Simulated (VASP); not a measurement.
# Mg5O (R-3m) in VASP: relaxation of cell and atoms with PBE

Aim: the relaxation of cell and atoms of Mg5O with PBE.

All numbers are computed with VASP 6.6.1; they aren't measurements. Logs are shortened: lines on timing, memory, paths and dates and some standing lists are left out, and cuts for length are marked.

## Step 1: The cell of the first run

It takes space group R-3m (No. 166, trigonal). Conventional cell: a = 5.617 Å, b = 5.617 Å, c = 11.851 Å, α = 90.00°, β = 90.00°, γ = 120.00°. Mg (site symmetry 2/m) has 6 Mg at 2.18 to 2.81 Å and 2 O at 2.56 Å within 2.9 Å. Within 2.9 Å of Mg (site symmetry 3m) lie 3 Mg at 2.18 Å. O (site symmetry -3m) has 14 Mg at 2.56 to 3.43 Å within 3.5 Å.

The cell was generated, and may not be a known phase.

## Step 2: Relaxation of cell and atoms, PBE

Contents of INCAR:

```
SYSTEM = Mg5O
PREC = Accurate ; ENCUT = 600
EDIFF = 1E-7 ; ISMEAR = 0
SIGMA = 0.2 ; LREAL = .False.
LASPH = .True. ; NELM = 120
ALGO = Normal ; ISIF = 3
LWAVE = .False. ; LCHARG = .False.
GGA = PE ; IBRION = 2
NSW = 36 ; EDIFFG = -0.08
GGA_COMPAT = .False. ; NELMIN = 4
```

Contents of KPOINTS:

```
regular mesh
0
Gamma
  4 4 4
  0 0 0
```

Contents of POSCAR:

```
Mg5O
1.0
    2.8087070600      1.6216077800      3.9502710700
   -2.8087070600      1.6216077800      3.9502710700
    0.0000000000     -3.2432155600      3.9502710700
Mg O
5 1
Direct
    0.5000000000      0.5000000000      0.0000000000
    0.0000000000      0.5000000000      0.5000000000
    0.5000000000      0.0000000000      0.5000000000
    0.7890801100      0.7890801100      0.7890801100
    0.2109198900      0.2109198900      0.2109198900
    0.5000000000      0.5000000000      0.5000000000
```

Potentials or basis: VASP PAW PBE potentials, release 64 (Mg, O).

The run is started by

```bash
$ cat potpaw_PBE.64/Mg/POTCAR potpaw_PBE.64/O/POTCAR > POTCAR
$ mpirun -np 1 vasp_std > vasp.out
```

OUTCAR:

```text
SYSTEM = Mg5O
   PREC = Accurate
   ENCUT = 600
   EDIFF = 1E-7
   ISMEAR = 0
   LREAL = .False.
   LASPH = .True.
   NELM = 120
   ISIF = 3
   GGA = PE
   IBRION = 2
   NSW = 36
   EDIFFG = -0.08
   NELMIN = 4

 ion  position               nearest neighbor table
   1  0.500  0.500  0.000-   4 2.18   5 2.18   6 2.56   6 2.56   3 2.81   2 2.81   3 2.81   2 2.81

   2  0.000  0.500  0.500-   4 2.18   5 2.18   6 2.56   6 2.56   3 2.81   3 2.81   1 2.81   1 2.81

   3  0.500  0.000  0.500-   4 2.18   5 2.18   6 2.56   6 2.56   2 2.81   2 2.81   1 2.81   1 2.81

   4  0.789  0.789  0.789-   2 2.18   3 2.18   1 2.18   5 3.41   5 3.41   5 3.41
   5  0.211  0.211  0.211-   2 2.18   3 2.18   1 2.18   4 3.41   4 3.41   4 3.41
   6  0.500  0.500  0.500-   2 2.56   3 2.56   3 2.56   2 2.56   1 2.56   1 2.56

  LATTYP: Found a trigonal (rhomboedric) cell.
 ALAT       =     5.1110751017
 COS(alpha) =     0.3960258325

  Lattice vectors:

 A1 = (   2.8087070600,   1.6216077800,   3.9502710700)
 A2 = (  -2.8087070600,   1.6216077800,   3.9502710700)
 A3 = (   0.0000000000,  -3.2432155600,   3.9502710700)

Analysis of symmetry for initial positions (statically):
=====================================================================
 Subroutine PRICEL returns:
 Original cell was already a primitive cell.

 Routine SETGRP: Setting up the symmetry group for a
 trigonal (rhombohedral) supercell.

 Subroutine GETGRP returns: Found 12 space group operations
 (whereof 12 operations were pure point group operations)
 out of a pool of 12 trial point group operations.

The static configuration has the point symmetry D_3d.

Analysis of symmetry for dynamics (positions and initial velocities):
=====================================================================
 Subroutine PRICEL returns:
 Original cell was already a primitive cell.

 Routine SETGRP: Setting up the symmetry group for a
 trigonal (rhombohedral) supercell.

 Subroutine GETGRP returns: Found 12 space group operations
 (whereof 12 operations were pure point group operations)
 out of a pool of 12 trial point group operations.

The dynamic configuration has the point symmetry D_3d.

 Subroutine INISYM returns: Found 12 space group operations
 (whereof 12 operations are pure point group operations),
 and found     1 'primitive' translations

----------------------------------------------------------------------------------------

                                     Primitive cell

  volume of cell :     107.9519

  direct lattice vectors                    reciprocal lattice vectors
     2.808707060  1.621607780  3.950271070     0.178017853  0.102778655  0.084382395
    -2.808707060  1.621607780  3.950271070    -0.178017853  0.102778655  0.084382395
     0.000000000 -3.243215560  3.950271070     0.000000000 -0.205557310  0.084382395

  length of vectors
     5.111075099  5.111075099  5.111075102     0.222203052  0.222203052  0.222203052

  position of ions in fractional coordinates (direct lattice)
     0.500000000  0.500000000  1.000000000
     1.000000000  0.500000000  0.500000000
     0.500000000  1.000000000  0.500000000
     0.789080110  0.789080110  0.789080110
     0.210919890  0.210919890  0.210919890
     0.500000000  0.500000000  0.500000000

  ion indices of the primitive-cell ions
   primitive index   ion index
                 1           1
                 2           2
                 3           3
                 4           4
                 5           5
                 6           6

----------------------------------------------------------------------------------------

 KPOINTS: regular mesh

Automatic generation of k-mesh.
 Grid dimensions read from file:
 generate k-points for:    4    4    4

 Generating k-lattice:

  Cartesian coordinates                     Fractional coordinates (reciprocal lattice)
     0.044504463  0.025694664  0.021095599     0.250000000  0.000000000 -0.000000000
    -0.044504463  0.025694664  0.021095599     0.000000000  0.250000000 -0.000000000
     0.000000000 -0.051389328  0.021095599    -0.000000000 -0.000000000  0.250000000

  Length of vectors
     0.055550763  0.055550763  0.055550763

  Shift w.r.t. Gamma in fractional coordinates (k-lattice)
     0.000000000  0.000000000  0.000000000

 Subroutine IBZKPT returns following result:
 ===========================================

 Found     13 irreducible k-points:

 Following reciprocal coordinates:
            Coordinates               Weight
  0.000000  0.000000  0.000000      1.000000
  0.250000  0.000000  0.000000      6.000000
  0.500000  0.000000  0.000000      3.000000
  0.250000  0.250000  0.000000      6.000000
  0.500000  0.250000  0.000000     12.000000
 -0.250000  0.250000  0.000000      6.000000
  0.500000  0.500000  0.000000      3.000000
  0.250000  0.250000  0.250000      2.000000
  0.500000  0.250000  0.250000      6.000000
 -0.250000  0.250000  0.250000      6.000000
  0.500000  0.500000  0.250000      6.000000
 -0.250000  0.500000  0.250000      6.000000
  0.500000  0.500000  0.500000      1.000000
   k-points           NKPTS =     13   k-points in BZ     NKDIM =     13   number of bands    NBANDS=     12
   number of dos      NEDOS =    301   number of ions     NIONS =      6
   total plane-waves  NPLWV =  74088
   dimension x,y,z NGX =    42 NGY =   42 NGZ =   42
   dimension x,y,z NGXF=    84 NGYF=   84 NGZF=   84
   ions per type =               5   1
   NGX,Y,Z   is equivalent  to a cutoff of  13.66, 13.66, 13.66 a.u.
   NGXF,Y,Z  is equivalent  to a cutoff of  27.32, 27.32, 27.32 a.u.
 SYSTEM =  Mg5O
   PREC   = accura    normal or accurate (medium, high low for compatibility)
   ISTART =      0    job   : 0-new  1-cont  2-samecut
   ICHARG =      2    charge: 1-file 2-atom 10-const
   ISPIN  =      1    spin polarized calculation?
   LNONCOLLINEAR =      F non collinear calculations
   LSORBIT =      F    spin-orbit coupling
   LASPH  =      T    aspherical Exc in radial PAW
   ENCUT  =  600.0 eV  44.10 Ry    6.64 a.u.  10.21 10.21 10.21*2*pi/ulx,y,z
   NELM   =    120;   NELMIN=  4; NELMDL= -5     # of ELM steps
   EDIFF  = 0.1E-06   stopping-criterion for ELM
   LREAL  =      F    real-space projection
   EDIFFG = -.8E-01   stopping-criterion for IOM
   NSW    =     36    number of steps for IOM
   IBRION =      2    ionic relax: 0-MD 1-quasi-New 2-CG
   NFREE  =      1    steps in history (QN), initial steepest desc. (CG)
   ISIF   =      3    stress and relaxation
   ISYM   =      2    0-nonsym 1-usesym 2-fastsym
   POTIM  = 0.5000    time-step for ionic-motion
   TEBEG  =    0.0;   TEEND  =   0.0 temperature during run
   PSTRESS=    0.0 pullay stress
   NELECT =      16.0000    total number of electrons
   NUPDOWN=      -1.0000    fix difference up-down
   EMIN   =  10.00;   EMAX   =-10.00  energy-range for DOS
   EFERMI =   0.00;   METHOD = LEGACY
   ISMEAR =     0;   SIGMA  =   0.20  broadening in eV -4-tet -1-fermi 0-gaus
   EFERMI_NEDOS =   21; number of points for ismear=-14 and -15
   IALGO  =     38    algorithm
   IMIX   =      4    mixing-type and parameters
     AMIX     =   0.40;   BMIX     =  1.00
     AMIX_MAG =   1.60;   BMIX_MAG =  1.00
  volume/ion in A,a.u.               =      17.99       121.42
  Fermi-wavevector in a.u.,A,eV,Ry     =   0.866373  1.637207 10.212552  0.750601
  Thomas-Fermi vector in A             =   1.984752
   LORBIT       =      0    0 simple, 1 ext, 2 COOP (PROOUT), +10 PAW based schemes
   GGA     = PE    functional components
   LHFCALC =     F    Hartree Fock is set to
   AEXX    =    0.0000 exact exchange contribution
   IVDW    =     0    specifies the selected vdW correction
   LEPSILON=     F    determine dielectric tensor
   LRPA    =     F    only Hartree local field effects (RPA)
 conjugate gradient relaxation of ions
 non-spin polarized calculation
 Gauss-broadening in eV      SIGMA  =   0.20
  energy-cutoff  :      600.00
  volume of cell :      107.95
 maximum number of plane-waves:      3646
 NGX is ok and might be reduce to    42

--------------------------------------- Ionic step        1  -------------------------------------------

 number of electron      16.0000002 magnetization

 Free energy of the ion-electron system (eV)
  ---------------------------------------------------
  ext. energy  EPLUGINS =         0.00000000
  ---------------------------------------------------
  free energy    TOTEN  =        -5.21537043 eV

  energy without entropy =       -5.17197336  energy(sigma->0) =       -5.19367190

------------------------ aborting loop because EDIFF is reached ----------------------------------------

  FORCE on cell =-STRESS in cart. coord.  units (eV):
  Direction    XX          YY          ZZ          XY          YZ          ZX
  --------------------------------------------------------------------------------------
  -------------------------------------------------------------------------------------
  Total       15.5743128     15.5743128     16.6523738      0.0000000      0.0000000      0.0000000
  in kB      231.1474255    231.1474263    247.1475552      0.0000000      0.0000000      0.0000000
  external PRESSURE =     236.4808023 kB  Pullay stress =       0.0000000 kB
[... 101 lines left out ...]
  FREE ENERGIE OF THE ION-ELECTRON SYSTEM (eV)
  ---------------------------------------------------
  free  energy   TOTEN  =       -11.6606560843 eV

  energy  without entropy=      -11.5905594259  energy(sigma->0) =      -11.62560776

[... ionic steps 4 to 9 ...]

--------------------------------------- Ionic step       10  -------------------------------------------

 number of electron      16.0000003 magnetization

------------------------ aborting loop because EDIFF is reached ----------------------------------------

  FORCE on cell =-STRESS in cart. coord.  units (eV):
  Direction    XX          YY          ZZ          XY          YZ          ZX
  --------------------------------------------------------------------------------------
  -------------------------------------------------------------------------------------
  Total        0.2889591      0.2889591     -0.5476954      0.0000000     -0.0000000      0.0000000
  in kB        4.1790278      4.1790278     -7.9209636      0.0000000     -0.0000000      0.0000000
  external PRESSURE =       0.1456973 kB  Pullay stress =       0.0000000 kB
[... 65 lines left out ...]
  energy  without entropy=      -14.6435279333  energy(sigma->0) =      -14.66008278

--------------------------------------- Ionic step       12  -------------------------------------------

 number of electron      16.0000003 magnetization

 Free energy of the ion-electron system (eV)
  ---------------------------------------------------
  ext. energy  EPLUGINS =         0.00000000
  ---------------------------------------------------
  free energy    TOTEN  =       -14.68051801 eV

  energy without entropy =      -14.64738037  energy(sigma->0) =      -14.66394919

 E-fermi :   3.1142     XC(G=0):  -8.9576

 val. band max:        3.0814650152   @ k =   0.5000   0.5000   0.2500
 cond. band min:       3.1974500592   @ k =  -0.2500   0.2500   0.0000
 fundamental gap:      0.1159850440
 Fermi energy:         3.1142213787

 k-point     1 :       0.0000    0.0000    0.0000
  band No.  band energies     occupation
      1     -14.1262      2.00000
      2      -3.3072      2.00000
      3      -0.8062      2.00000
      4      -0.2936      2.00000
      5      -0.2936      2.00000
      6       2.6468      1.99905
      7       2.9664      1.70400
      8       2.9664      1.70400
      9       3.8138      0.00000
     10       3.8138      0.00000
     11       3.9258      0.00000
     12       6.6243      0.00000
[... 211 lines left out ...]
  FREE ENERGIE OF THE ION-ELECTRON SYSTEM (eV)
  ---------------------------------------------------
  free  energy   TOTEN  =       -14.6805180147 eV

  energy  without entropy=      -14.6473803713  energy(sigma->0) =      -14.66394919

 reached required accuracy - stopping structural energy minimisation
```

Wall time 5.3 min (1 thread of Intel Xeon 8481C, shared host); peak memory 0.28 GiB.

What came out:

```yaml
Free_energy: -14.6805 eV
Relaxed_volume: 18.47 Å³/atom
Relaxed_cell: a = 5.006 Å, b = 5.006 Å, c = 5.006 Å, α = 72.38°, β = 72.38°, γ = 72.38°
Space_group_after_relaxing_to_0.1_Å: R-3m (No. 166)
Energy_gained_by_relaxing: 1577.5 meV/atom
Ionic_steps: 12
Pressure_after_relaxing: 0.0 GPa
Largest_force_after_relaxing: 0.036 eV/Å
Band_gap_on_the_k_mesh: zero (bands 8 and 9 overlap by 0.80 eV)
```

Forces on the atoms (eV/Å):
```
Mg   0.000  0.000  0.000
Mg   0.000  0.000  0.000
Mg   0.000  0.000  0.000
Mg   0.000  0.000  0.036
Mg   0.000  0.000 -0.036
O    0.000  0.000  0.000
```

Stress tensor (GPa, compression positive):
```
 0.16  0.00  0.00
 0.00  0.16  0.00
 0.00  0.00 -0.21
```

Step by step:
| step | energy change (eV) | largest force (eV/Å) | pressure (GPa) | volume (Å³) |
| --- | --- | --- | --- | --- |
| 1 | 0.0000 | 9.9003 | 23.65 | 107.95 |
| 2 | -6.4433 | 1.6673 | -5.43 | 154.98 |
| 3 | -6.4453 | 1.8478 | -4.94 | 152.54 |
| 4 | -7.3086 | 1.9453 | -4.35 | 139.35 |
| 5 | -9.0606 | 1.7177 | 4.04 | 104.13 |
| 6 | -8.9271 | 0.7650 | 11.03 | 94.22 |
| 7 | -9.0756 | 1.5233 | 6.04 | 100.72 |
| 8 | -9.2697 | 1.2560 | 4.44 | 103.11 |
| 9 | -9.3475 | 0.1377 | 4.62 | 102.32 |
| 10 | -9.4612 | 0.1273 | 0.01 | 110.78 |
| 11 | -9.4613 | 0.1219 | 0.11 | 110.56 |
| 12 | -9.4651 | 0.0364 | 0.03 | 110.85 |

Final structure:
```yaml
crystal:
  lattice:
    - [2.95600, 1.70665, 3.66208]
    - [-2.95600, 1.70665, 3.66208]
    - [0.00000, -3.41329, 3.66208]
  atoms:
    - { symbol: Mg, position: [0.50000, 0.50000, 0.00000] }
    - { symbol: Mg, position: [0.00000, 0.50000, 0.50000] }
    - { symbol: Mg, position: [0.50000, 0.00000, 0.50000] }
    - { symbol: Mg, position: [0.87858, 0.87858, 0.87858] }
    - { symbol: Mg, position: [0.12142, 0.12142, 0.12142] }
    - { symbol: O, position: [0.50000, 0.50000, 0.50000] }
```

Caveat: the relaxation stopped at a loose force limit of 0.08 eV/Å, so its end isn't a converged minimum.

The gap in the log of VASP goes by the Fermi energy; the results here count the filled bands.